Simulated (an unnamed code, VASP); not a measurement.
## Two plane-wave programs on WC

The input INCAR:

```
  ALGO = Normal
  DIPOL = 0.5 0.5 0.500
  EDIFF = 1E-6
  ENCUT = 520
  GGA = PE
  IDIPOL = 3
  ISIF = 2
  ISMEAR = 0
  LASPH = T
  LCHARG = F
  LDIPOL = T
  LREAL = F
  LWAVE = F
  NBANDS = 46
  NELM = 80
  PREC = Accurate
  SIGMA = 0.1
```

File KPOINTS:

```
k-points
0
Gamma
  12 12 1
```

The input POSCAR:

```
WC
1.0
    2.8470769657      0.0000000000      0.0000000000
    0.0000000000      2.9217712149      0.0000000000
    0.0000000000      0.0000000000     31.2778696859
W C
4 4
Direct
    0.0000000000      0.5000000000      0.3516863556
    0.0000000000      0.0000000000      0.4325847071
    0.0000000000      0.5000000000      0.5134830586
    0.0000000000      0.0000000000      0.5943814101
    0.5000000000      0.5000000000      0.4056185899
    0.5000000000      0.0000000000      0.4865169414
    0.5000000000      0.5000000000      0.5674152929
    0.5000000000      0.0000000000      0.6483136444
```

Input for the unnamed code:

```yaml
crystal:
  lattice:
    - [2.8470769656, 0.0, 0.0]
    - [0.0, 2.9217712143, 0.0]
    - [0.0, 0.0, 31.2778696839]
  atoms:
    - { symbol: W, position: [0.0, 0.5, 0.3516863556] }
    - { symbol: C, position: [0.5, 0.5, 0.4056185899] }
    - { symbol: W, position: [0.0, 0.0, 0.4325847071] }
    - { symbol: C, position: [0.5, 0.0, 0.4865169414] }
    - { symbol: W, position: [0.0, 0.5, 0.5134830586] }
    - { symbol: C, position: [0.5, 0.5, 0.5674152929] }
    - { symbol: W, position: [0.0, 0.0, 0.5943814101] }
    - { symbol: C, position: [0.5, 0.0, 0.6483136444] }
basis:
  ecutwfc: 420
kpoints:
  mp_grid: { grid: [12, 12, 1] }
hamiltonian:
  xc: pbe
scf:
  occupations: { method: gaussian, width: 0.1 }
output:
  forces: true
  stress: true
  eigenvalues: true
efield:
  axis: 3
  dipole_correction: true
  ramp_width: 0.04
```

Alike in both runs: task single point; functional PBE; k mesh 12 × 12 × 1; occupations gaussian, width 0.1 eV; no spin polarisation.

```csv
,VASP,unnamed code
version,VASP 6.6.1,unnamed code
potentials or method,"VASP PAW PBE potentials, release 64 (W_sv, C)","scalar-relativistic, plane waves, PAW"
plane-wave cutoff (eV),520,420
valence electrons in the cell,72,72
```

```csv
,VASP,unnamed code,unnamed code less VASP
gap on the k mesh at the Fermi level (eV),none,none,-
rms of the force components (eV/Å),0.771,0.777,+0.0055
```

A gap of «none» marks a metal or a gap that the smearing closes.

Spin-orbit coupling is off throughout.

How long it took:

- unnamed code: 29 s of wall time on 2 threads of an Arm Neoverse V1, started by `dft run input.yaml --threads 2 --pin off --max-ram 5632MiB --backend cpu --events-out ev --progress --plain --runs-dir out`.

Each run was timed once on a host shared with other jobs, which can slow it. A run may also have computed things that aren't shown. The unnamed code was a development build. These times show the scale of the cost.
